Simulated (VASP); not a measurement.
ScF3:

```
Sc F
1.0
     4.38000    0.00000    0.00000
     0.00000    4.38000    0.00000
     0.00000    0.00000    4.38000
Sc F
1 3
Direct
  0.00000 0.00000 0.00000
  0.50000 0.00000 0.00000
  0.00000 0.00000 0.50000
  0.00000 0.50000 0.00000
```

```yaml
Program: VASP 6.6.1
Task: relaxation of cell and atoms
Functional: LDA
Potentials_or_basis: VASP PAW LDA potentials, release 64 (Sc_sv, F)
Cutoff: 600 eV
k_mesh: 5 × 5 × 5
Occupations: gaussian, width 0.02 eV
Spin: no spin polarisation
```

At the start: pressure -16.3 GPa; volume 21.01 Å³/atom.

Q: How do energy, volume and symmetry change on relaxing?

A: Over 3 steps the energy falls by 346.8 meV/atom and the volume is 15.76 Å³/atom (-25.0 %); space group Pm-3m (No. 221, to 0.1 Å) before and after.

Step by step:
| step | energy change (eV) | largest force (eV/Å) | pressure (GPa) | volume (Å³) |
| --- | --- | --- | --- | --- |
| 1 | 0.0000 | 0.0000 | -16.25 | 84.03 |
| 2 | -1.3541 | 0.0000 | 4.59 | 60.68 |
| 3 | -1.3871 | 0.0000 | 0.06 | 63.04 |

Final structure:
```
CELL_PARAMETERS angstrom
3.97994 0.00000 0.00000
0.00000 3.97994 0.00000
0.00000 0.00000 3.97994
ATOMIC_POSITIONS crystal
Sc 0.00000 0.00000 0.00000
F 0.50000 0.00000 0.00000
F 0.00000 0.00000 0.50000
F 0.00000 0.50000 0.00000
```

Caveat: the volume moved by over 15 % at a fixed basis, so the end points are rough.

Run time: the LDA cell relaxation behind this (4 atoms in its input) took 85 s of wall time on one MPI rank of Intel Xeon (Emerald Rapids). Command: `mpirun -np 1 vasp_std > vasp.out`. The host was shared with other jobs, which can slow a run.
